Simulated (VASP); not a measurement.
Here is a VASP 6.6.1 calculation.

Contents of INCAR:

```
SYSTEM = CdO
ALGO     = Normal         ! electronic algorithm
EDIFF    = 1E-6           ! SCF threshold, eV
ENCUT    = 700            ! plane-wave cutoff, eV
GGA      = PE             ! functional
GGA_COMPAT= .False.      
ISIF     = 2              ! what is computed and relaxed
ISMEAR   = -1             ! smearing method
IVDW     = 12             ! dispersion correction
LASPH    = .True.         ! aspherical terms in the spheres
LCHARG   = .True.         ! write CHGCAR
LELF     = .True.         ! ELF
LREAL    = .False.        ! projectors in reciprocal space
LVHAR    = .True.       
LWAVE    = .False.        ! write WAVECAR
NBANDS   = 20             ! bands
NELM     = 120            ! most SCF steps
PREC     = Accurate       ! precision mode
SIGMA    = 0.05           ! smearing width, eV
```

The input KPOINTS:

```
k-points
0
Gamma
  10 10 10
  0 0 0
```

POSCAR

```
CdO
1.0
    0.0000000000      2.3177461075      2.3177461075
    2.3177461075      0.0000000000      2.3177461075
    2.3177461075      2.3177461075      0.0000000000
Cd O
1 1
Direct
    0.0000000000      0.0000000000      0.0000000000
    0.5000000000      0.5000000000      0.5000000000
```

Potentials or basis: VASP PAW PBE potentials, release 64 (Cd_sv_GW, O).

Run with:

```bash
$ cat potpaw_PBE.64/Cd_sv_GW/POTCAR potpaw_PBE.64/O/POTCAR > POTCAR
$ mpirun -np 1 vasp_std > vasp.out
```

Q: Predict the dispersion energy per atom.

A: -0.306 eV.

Q: Estimate the band gap on the k mesh.

A: Zero (bands 13 and 14 overlap by 0.33 eV).

Q: Predict the pressure.

A: 8.9 GPa.

Caveat: the cell stands under pressure; semilocal functionals underestimate gaps, and a narrow one can read as zero.

Time and hardware: the PBE+D3(BJ) single point behind this (2 atoms in its input) needed 29 s (wall time) on one MPI rank of Intel Xeon Platinum 8488C (Sapphire Rapids). The host was shared, so the time is rough.
